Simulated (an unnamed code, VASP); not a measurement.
## MoSe: VASP beside the unnamed code

File INCAR:

```
PREC = Accurate
ENCUT = 520
EDIFF = 1E-6
ISMEAR = 0
SIGMA = 0.05
LREAL = F
LASPH = T
NELM = 150
ALGO = Normal
ISIF = 2
LWAVE = F
LCHARG = F
ISPIN = 2
MAGMOM = 3 -3 0 0
LORBIT = 11
LMAXMIX = 4
LDAU = T
LDAUTYPE = 2
LDAUL = 2 -1
LDAUU = 6 0
LDAUJ = 0 0
LDAUPRINT = 1
GGA = PE
NBANDS = 32
```

File KPOINTS:

```
Automatic mesh
0
Gamma
  12 12 6
```

The input POSCAR:

```
MoSe
1.0
    0.0000000000      2.6825441072      2.6825441073
    5.3373433050      2.6825441072      2.6825441073
    5.3373433050      5.3650882146      0.0000000001
Mo Se
2 2
Direct
    0.5000000000      0.5000000000      0.0000000000
    0.5000000000      0.5000000000      0.5000000000
    0.0000000000      0.0000000000      0.0000000000
    0.0000000000      0.0000000000      0.5000000000
```

Input for the unnamed code:

```yaml
crystal:
  lattice:
    - [-2.512998849951e-11, 2.6825441072, 2.6825441073]
    - [5.337343304975, 2.68254410725, 2.6825441073]
    - [5.33734330495, 5.36508821455, 1.00000041386e-10]
  atoms:
    - { symbol: Mo, position: [0.5, 0.5, 0.0], spin: 3.0 }
    - { symbol: Se, position: [0.0, 0.0, 0.0] }
    - { symbol: Mo, position: [0.5, 0.5, 0.5], spin: -3.0 }
    - { symbol: Se, position: [0.0, 0.0, 0.5] }
basis:
  ecutwfc: 420
  ecutrho_ratio: 4
kpoints:
  mp_grid: { grid: [12, 12, 6] }
hamiltonian:
  xc: pbe
  hubbard: { sites: [{ species: Mo, l: d, u_eff: 6.0 }], double_counting: fll }
scf:
  occupations: { method: gaussian, width: 0.05 }
output:
  forces: true
  stress: true
  write_density: true
  write_potential: true
  elf: true
  volumetric_format: npy
magnetization:
  spin_polarized: true
```

Alike in both runs: task single point; functional PBE; k mesh 12 × 12 × 6; occupations gaussian, width 0.05 eV; collinear spin; Hubbard terms Mo d U = 6.0 eV.

|  | VASP | unnamed code |
| --- | --- | --- |
| version | VASP 6.6.1 | unnamed code |
| potentials or method | VASP PAW PBE potentials, release 64 (Mo_sv, Se) | scalar-relativistic, plane waves, PAW |
| plane-wave cutoff (eV) | 520 | 420 |
| valence electrons in the cell | 40 | 60 |

```tsv
	VASP	unnamed code	unnamed code less VASP
gap on the k mesh at the Fermi level (eV)	none	none	-
pressure (GPa)	19.0	21.7	+2.66
net moment per atom (μB)	0.00	0.00	0.000
size of the moment on the site where the two differ most (μB)	3.53	3.07	-0.465
```

Site moments also hang on the region over which each program counts them. The programs project onto different local orbitals, so the same U acts differently, and such runs can settle in different states. A gap of «none» marks a metal or a gap that the smearing closes. VASP's potentials hold 40 valence electrons a cell and the unnamed code's 60, so a difference there can come from the potentials and not from the codes. The unnamed code's warnings: filled band counts differ across k points.

Run times:

- unnamed code: 20 s of wall time on 2 threads of an Arm Neoverse V1, started by `dft run input.yaml --threads 2 --pin off --max-ram 2662MiB --backend cpu --events-out ev --progress --plain --runs-dir out`.

Each time is that of a single run on a host shared with other jobs, which can slow it. A run may also have computed things that aren't shown. The unnamed code was a development build.
